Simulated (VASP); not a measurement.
A run of VASP 6.6.1 is set up as follows.

The input INCAR:

```
ALGO = Normal
EDIFF = 1E-6
ENCUT = 750
GGA_COMPAT = F
ISIF = 2
ISMEAR = -1
LASPH = T
LCHARG = F
LREAL = F
LWAVE = F
NBANDS = 25
NELM = 120
PREC = Accurate
SIGMA = 0.1
```

The input KPOINTS:

```
k-points
0
Gamma
  6 6 6
```

Contents of POSCAR:

```
LiTcO3
1.0
    3.8017655475      0.0000000000      0.0000000000
    0.0000000000      3.8017655475      0.0000000000
    0.0000000000      0.0000000000      3.8017655475
Li Tc O
1 1 3
Direct
    0.0000000000      0.0000000000      0.0000000000
    0.5000000000      0.5000000000      0.5000000000
    0.5000000000      0.5000000000      0.0000000000
    0.5000000000      0.0000000000      0.5000000000
    0.0000000000      0.5000000000      0.5000000000
```

Potentials or basis: VASP PAW LDA potentials, release 64 (Li_sv, Tc_pv, O).

The run is started by

```sh
$ cat potpaw_LDA.64/Li_sv/POTCAR potpaw_LDA.64/Tc_pv/POTCAR potpaw_LDA.64/O/POTCAR > POTCAR
$ mpirun -np 1 vasp_std > vasp.out
```

**Question.** What does it give for the band gap on the k mesh?

**Answer.** Zero (bands 17 and 18 overlap by 4.00 eV).

**Question.** What does it give for the pressure?

**Answer.** -6.2 GPa.

Caveat: the cell stands under tension.

The LDA single point behind this (5 atoms in its input) took 26 s of wall time on one MPI rank of Intel Xeon 8481C. The host was shared, so the time is rough.
